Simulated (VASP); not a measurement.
Here is a VASP 6.6.1 calculation.

File INCAR:

```
ALGO = Normal ; EDIFF = 1E-6
ENCUT = 600 ; GGA = PS
GGA_COMPAT = False ; ISIF = 2
ISMEAR = 0 ; LASPH = True
LCHARG = False ; LREAL = False
LWAVE = False ; NBANDS = 11
NELM = 120 ; PREC = Accurate
SIGMA = 0.05
```

KPOINTS

```
k-points
0
Gamma
  8 8 8
```

POSCAR

```
MgSe
1.0
    0.0000000000      2.8617750000      2.6573625000
    2.8617750000      0.0000000000      2.6573625000
    2.8617750000      2.8617750000      0.0000000000
Mg Se
1 1
Direct
    0.0000000000      0.0000000000      0.0000000000
    0.5000000000      0.5000000000      0.5000000000
```

Potentials or basis: VASP PAW PBE potentials, release 64 (Mg, Se).

Run with:

```sh
$ cat potpaw_PBE.64/Mg/POTCAR potpaw_PBE.64/Se/POTCAR > POTCAR
$ mpirun -np 1 vasp_std > vasp.out
```

Problem. What does it give for the pressure?

Solution. -3.5 GPa.

Problem. Estimate the band gap on the k mesh.

Solution. 1.39 eV, indirect (least direct gap 1.94 eV).

Stress tensor (GPa, compression positive):
```
-5.25  0.00  0.00
 0.00 -5.25  0.00
 0.00  0.00 -0.06
```

Caveat: the cell differs from its parent crystal (strain +0.050 along x and y, -0.025 along z); the PAW data sets were made with another functional, which shifts forces and pressure a little. A k mesh can miss the band edges.

Cost: the PBEsol single point behind this (2 atoms in its input) took 16 s of wall time on one MPI rank of Intel Xeon 6975P-C. The host was shared, so the time is rough.
